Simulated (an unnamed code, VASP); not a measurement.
## Ni: VASP beside the unnamed code

```
CELL_PARAMETERS angstrom
2.48804 0.00000 0.00000
0.00000 3.51862 0.00000
0.00000 0.00000 20.97610
ATOMIC_POSITIONS crystal
Ni 0.00000 0.00000 0.38604
Ni 0.50000 0.50000 0.43867
Ni 0.00000 0.00000 0.50000
Ni 0.50000 0.50000 0.56133
Ni 0.00000 0.00000 0.61396
```

Alike in both runs: functional PBE; k mesh 15 × 10 × 1; occupations fermi-dirac, width 0.05 eV; collinear spin.

The unnamed code relaxed the structure, and its values are those at the end. VASP's run is a single point on that final structure, the one shown.

```csv
,VASP,unnamed code
version,VASP 6.6.1,unnamed code
potentials or method,"VASP PAW PBE potentials, release 64 (Ni), cutoff 520 eV","all-electron LAPW, scalar-relativistic"
```

```tsv
	VASP	unnamed code	unnamed code less VASP
rms of the force components (eV/Å)	0.005	0.002	-0.0027
net moment per atom (μB)	0.70	0.71	+0.014
size of the moment on the site where the two differ most (μB)	0.68	0.72	+0.038
```

Site moments also hang on the region over which each program counts them. The unnamed code ran all-electron here, and VASP with PAW potentials.

Run times:

|  | VASP | unnamed code |
| --- | --- | --- |
| wall time | not given | 10 min |
| run on | 1 core | 3 threads |
| processor | Intel Xeon Platinum 8488C (Sapphire Rapids) | Arm Neoverse V1 |
| launch command | `mpirun -np 1 vasp_std > vasp.out` | `dft run input.yaml --threads 3 --pin off --max-ram 9216MiB --backend cpu --events-out ev --progress --plain --runs-dir out` |

Each run was timed once on a host shared with other jobs, which can slow it. The unnamed code's time covers its whole relaxation, of 2 steps. The unnamed code was a development build. These times show the scale of the cost.
